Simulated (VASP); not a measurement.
# InGaSe (Amm2) in VASP: single point with PBE

Aim: the single point of InGaSe with PBE.

All numbers are computed with VASP 6.6.1; they aren't measurements. Logs are shortened: lines on timing, memory, paths and dates and some standing lists are left out, and cuts for length are marked.

## (1) The cell of the first run

It takes space group Amm2 (No. 38, orthorhombic). The conventional cell has a = 6.066 Å, b = 9.928 Å, c = 5.678 Å, α = 90.00°, β = 90.00°, γ = 90.00°. Within 3.9 Å of In (site symmetry m) lie 2 In at 2.96 to 3.11 Å and 4 Se at 3.01 to 3.39 Å and 4 Ga at 3.07 to 3.50 Å. Within 3.5 Å of Ga (site symmetry m) lie 2 Se at 2.60 to 3.22 Å and 2 Ga at 2.84 Å and 4 In at 3.07 to 3.50 Å. Se (site symmetry mm2) has 4 In at 3.01 to 3.39 Å and 2 Se at 3.03 Å and 4 Ga at 3.98 Å within 4.0 Å. Within 3.4 Å of Se (site symmetry mm2) lie 4 Ga at 2.60 to 3.22 Å and 2 Se at 3.03 Å and 4 In at 3.13 to 3.34 Å.

The cell was generated, and may not be a known phase.

## (2) Single point, PBE

The input, INCAR:

```
SYSTEM = InGaSe
PREC = Accurate
ENCUT = 500
EDIFF = 1E-6
ISMEAR = 0
SIGMA = 0.15
LREAL = .FALSE.
LASPH = .TRUE.
NELM = 120
ALGO = Normal
ISIF = 2
LWAVE = .FALSE.
LCHARG = .FALSE.
GGA = PE
NBANDS = 41
GGA_COMPAT = .FALSE.
```

The input, KPOINTS:

```
Automatic mesh
0
G
  2 3 3
  0 0 0
```

The input, POSCAR:

```
InGaSe
1.0
    6.0664930772      0.0000000000      0.0000000000
    0.0000000000      4.9641646876      2.8391275716
    0.0000000000     -4.9641646876      2.8391275716
In Ga Se
2 2 2
Direct
    0.7560021685      0.3418632275      0.3418632275
    0.2439978315      0.3418632275      0.3418632275
    0.5000000000      0.4300968867      0.9288920282
    0.5000000000      0.9288920282      0.4300968867
    0.0000000000      0.8039423191      0.8039423191
    0.5000000000      0.8206203811      0.8206203811
```

Potentials or basis: VASP PAW PBE potentials, release 64 (In_d, Ga_d, Se).

On the command line:

```console
$ cat potpaw_PBE.64/In_d/POTCAR potpaw_PBE.64/Ga_d/POTCAR potpaw_PBE.64/Se/POTCAR > POTCAR
$ mpirun -np 1 vasp_std > vasp.out
```

OUTCAR:

```text
SYSTEM = InGaSe
   PREC = Accurate
   ENCUT = 500
   EDIFF = 1E-6
   ISMEAR = 0
   LREAL = .FALSE.
   LASPH = .TRUE.
   NELM = 120
   ISIF = 2
   GGA = PE

 ion  position               nearest neighbor table
   1  0.756  0.342  0.342-   2 2.96   5 3.01   4 3.07   3 3.07   2 3.11   6 3.13   6 3.34   5 3.39

   2  0.244  0.342  0.342-   1 2.96   5 3.01   4 3.07   3 3.07   1 3.11   6 3.13   6 3.34   5 3.39

   3  0.500  0.430  0.929-   6 2.60   4 2.84   4 2.84   1 3.07   2 3.07
   4  0.500  0.929  0.430-   6 2.60   3 2.84   3 2.84   1 3.07   2 3.07
   5  0.000  0.804  0.804-   1 3.01   2 3.01   1 3.39   2 3.39
   6  0.500  0.821  0.821-   3 2.60   4 2.60   1 3.13   2 3.13   1 3.34   2 3.34

  LATTYP: Found a base centered orthorhombic cell.
 ALAT       =     5.6782551432
 B/A-ratio  =     1.7484824343
 C/A-ratio  =     1.0683727526

  Lattice vectors:

 A1 = (   0.0000000000,   4.9641646876,   2.8391275716)
 A2 = (   0.0000000000,  -4.9641646876,   2.8391275716)
 A3 = (   6.0664930772,   0.0000000000,   0.0000000000)

Analysis of symmetry for initial positions (statically):
=====================================================================
 Subroutine PRICEL returns:
 Original cell was already a primitive cell.

 Routine SETGRP: Setting up the symmetry group for a
 base centered orthorhombic supercell.

 Subroutine GETGRP returns: Found  4 space group operations
 (whereof  4 operations were pure point group operations)
 out of a pool of  8 trial point group operations.

The static configuration has the point symmetry C_2v.

Analysis of symmetry for dynamics (positions and initial velocities):
=====================================================================
 Subroutine PRICEL returns:
 Original cell was already a primitive cell.

 Routine SETGRP: Setting up the symmetry group for a
 base centered orthorhombic supercell.

 Subroutine GETGRP returns: Found  4 space group operations
 (whereof  4 operations were pure point group operations)
 out of a pool of  8 trial point group operations.

The dynamic configuration has the point symmetry C_2v.

 Subroutine INISYM returns: Found  4 space group operations
 (whereof  4 operations are pure point group operations),
 and found     1 'primitive' translations

----------------------------------------------------------------------------------------
[... 84 lines left out ...]
   EDIFF  = 0.1E-05   stopping-criterion for ELM
   LREAL  =      F    real-space projection
   EDIFFG = 0.1E-04   stopping-criterion for IOM
   NSW    =      0    number of steps for IOM
   IBRION =     -1    ionic relax: 0-MD 1-quasi-New 2-CG
   NFREE  =      0    steps in history (QN), initial steepest desc. (CG)
   ISIF   =      2    stress and relaxation
   ISYM   =      2    0-nonsym 1-usesym 2-fastsym
   POTIM  = 0.5000    time-step for ionic-motion
   TEBEG  =    0.0;   TEEND  =   0.0 temperature during run
   PSTRESS=    0.0 pullay stress
   NELECT =      64.0000    total number of electrons
   NUPDOWN=      -1.0000    fix difference up-down
   EMIN   =  10.00;   EMAX   =-10.00  energy-range for DOS
   EFERMI =   0.00;   METHOD = LEGACY
   ISMEAR =     0;   SIGMA  =   0.15  broadening in eV -4-tet -1-fermi 0-gaus
   EFERMI_NEDOS =   21; number of points for ismear=-14 and -15
   IALGO  =     38    algorithm
   IMIX   =      4    mixing-type and parameters
     AMIX     =   0.40;   BMIX     =  1.00
     AMIX_MAG =   1.60;   BMIX_MAG =  1.00
  volume/ion in A,a.u.               =      28.50       192.33
  Fermi-wavevector in a.u.,A,eV,Ry     =   1.179782  2.229465 18.937764  1.391886
  Thomas-Fermi vector in A             =   2.316087
   LORBIT       =      0    0 simple, 1 ext, 2 COOP (PROOUT), +10 PAW based schemes
   GGA     = PE    functional components
   LHFCALC =     F    Hartree Fock is set to
   AEXX    =    0.0000 exact exchange contribution
   IVDW    =     0    specifies the selected vdW correction
   LEPSILON=     F    determine dielectric tensor
   LRPA    =     F    only Hartree local field effects (RPA)
 non-spin polarized calculation
 Gauss-broadening in eV      SIGMA  =   0.15
  energy-cutoff  :      500.00
  volume of cell :      171.00
 maximum number of plane-waves:      4398
 NGX is ok and might be reduce to    48
   NGX = 23   NGY = 21   NGZ = 21

 number of electron      64.0000008 magnetization

 Free energy of the ion-electron system (eV)
  ---------------------------------------------------
  ext. energy  EPLUGINS =         0.00000000
  ---------------------------------------------------
  free energy    TOTEN  =       -18.06944498 eV

  energy without entropy =      -18.05952812  energy(sigma->0) =      -18.06448655

 E-fermi :   3.5614     XC(G=0):  -8.9971

 val. band max:        3.4203776841   @ k =   0.0000  -0.3333   0.3333
 cond. band min:       3.7327870133   @ k =   0.5000   0.3333   0.0000
 fundamental gap:      0.3124093292
 Fermi energy:         3.5614004221

 k-point     1 :       0.0000    0.0000    0.0000
  band No.  band energies     occupation
      1     -11.3718      2.00000
      2     -11.3379      2.00000
      3     -11.2565      2.00000
      4     -11.2360      2.00000
      5     -11.2184      2.00000
      6     -11.2085      2.00000
[... 341 lines left out ...]
     40       8.6808      0.00000
     41       8.8517      0.00000

------------------------ aborting loop because EDIFF is reached ----------------------------------------

  FORCE on cell =-STRESS in cart. coord.  units (eV):
  Direction    XX          YY          ZZ          XY          YZ          ZX
  --------------------------------------------------------------------------------------
  -------------------------------------------------------------------------------------
  Total        0.7218817     -0.0787362     -0.6278113      0.0000000      0.0000000      0.0000000
  in kB        6.7635982     -0.7377106     -5.8822158      0.0000000      0.0000000      0.0000000
  external PRESSURE =       0.0478906 kB  Pullay stress =       0.0000000 kB

 VOLUME and BASIS-vectors are now :
 -----------------------------------------------------------------------------
  energy-cutoff  :      500.00
  volume of cell :      171.00
      direct lattice vectors                 reciprocal lattice vectors
     6.066493077  0.000000000  0.000000000     0.164839882  0.000000000  0.000000000
     0.000000000  4.964164688  2.839127572     0.000000000  0.100721880  0.176110438
     0.000000000 -4.964164688  2.839127572     0.000000000 -0.100721880  0.176110438

 POSITION                                       TOTAL-FORCE (eV/Angst)
 -----------------------------------------------------------------------------------
      4.58628      0.00000      1.94119        -0.002783      0.000000      0.003002
      1.48021      0.00000      1.94119         0.002783      0.000000      0.003002
      3.03325     -2.47610      3.85834         0.000000      0.052027     -0.035060
      3.03325      2.47610      3.85834         0.000000     -0.052027     -0.035060
      0.00000      0.00000      4.56499         0.000000      0.000000      0.028928
      3.03325      0.00000      4.65969         0.000000      0.000000      0.035189
 -----------------------------------------------------------------------------------
    total drift:                                0.000000     -0.000000      0.002037

  FREE ENERGIE OF THE ION-ELECTRON SYSTEM (eV)
  ---------------------------------------------------
  free  energy   TOTEN  =       -18.0694449751 eV

  energy  without entropy=      -18.0595281164  energy(sigma->0) =      -18.06448655
```

OSZICAR:

```text
N       E                     dE             d eps       ncg     rms          rms(c)
DAV:   1     0.577204228202E+03    0.57720E+03   -0.29110E+04   672   0.203E+03
DAV:   2     0.730279474786E+02   -0.50418E+03   -0.48731E+03   664   0.525E+02
DAV:   3    -0.126884399292E+02   -0.85716E+02   -0.81485E+02   786   0.192E+02
DAV:   4    -0.182612035022E+02   -0.55728E+01   -0.54951E+01   805   0.470E+01
DAV:   5    -0.184436095787E+02   -0.18241E+00   -0.18224E+00   896   0.924E+00    0.556E+00
DAV:   6    -0.180968260202E+02    0.34678E+00   -0.51398E-01   935   0.840E+00    0.324E+00
DAV:   7    -0.180694120262E+02    0.27414E-01   -0.25207E-01   840   0.303E+00    0.966E-01
DAV:   8    -0.180683763034E+02    0.10357E-02   -0.41292E-02   759   0.155E+00    0.341E-01
DAV:   9    -0.180688973295E+02   -0.52103E-03   -0.67621E-03   776   0.580E-01    0.216E-01
DAV:  10    -0.180692897354E+02   -0.39241E-03   -0.14285E-03   950   0.292E-01    0.134E-01
DAV:  11    -0.180694456447E+02   -0.15591E-03   -0.36155E-04   872   0.132E-01    0.456E-02
DAV:  12    -0.180694370744E+02    0.85702E-05   -0.34229E-05   831   0.417E-02    0.211E-02
DAV:  13    -0.180694441378E+02   -0.70634E-05   -0.16636E-05   616   0.184E-02    0.554E-03
DAV:  14    -0.180694449751E+02   -0.83728E-06   -0.11472E-06   576   0.863E-03
   1 F= -.18069445E+02 E0= -.18064487E+02  d E =-.991686E-02
```

stdout:

```text
POSCAR found type information on POSCAR InGaSe
 POSCAR found :  3 types and       6 ions
 scaLAPACK will be used
 LDA part: xc-table for (Slater+PW92), standard interpolation
 POSCAR, INCAR and KPOINTS ok, starting setup
 FFT: planning ... GRIDC
 FFT: planning ... GRID_SOFT
 FFT: planning ... GRID
 WAVECAR not read
 entering main loop
```

It took 63 s on 1 thread of Intel Xeon (Emerald Rapids), shared host; peak memory 0.3 GiB.

Results:

- Free energy: -18.0694 eV
- Pressure: 0.0 GPa
- Largest force: 0.063 eV/Å
- Band gap on the k mesh: zero (bands 32 and 33 overlap by 2.18 eV)

Forces in eV/Å, atoms in the order of the input:
```
In  -0.003  0.000  0.003
In   0.003  0.000  0.003
Ga   0.000  0.052 -0.035
Ga   0.000 -0.052 -0.035
Se   0.000  0.000  0.029
Se   0.000  0.000  0.035
```

Stress tensor (GPa, compression positive):
```
 0.68  0.00  0.00
 0.00 -0.07  0.00
 0.00  0.00 -0.59
```

Caveat: the k points lie up to 0.52 Å⁻¹ apart, too coarse for converged energies and pressures of a metal; spin-orbit coupling is left out, which moves the levels of the heavy elements.

The gap in the log of VASP goes by the Fermi energy; the results here count the filled bands.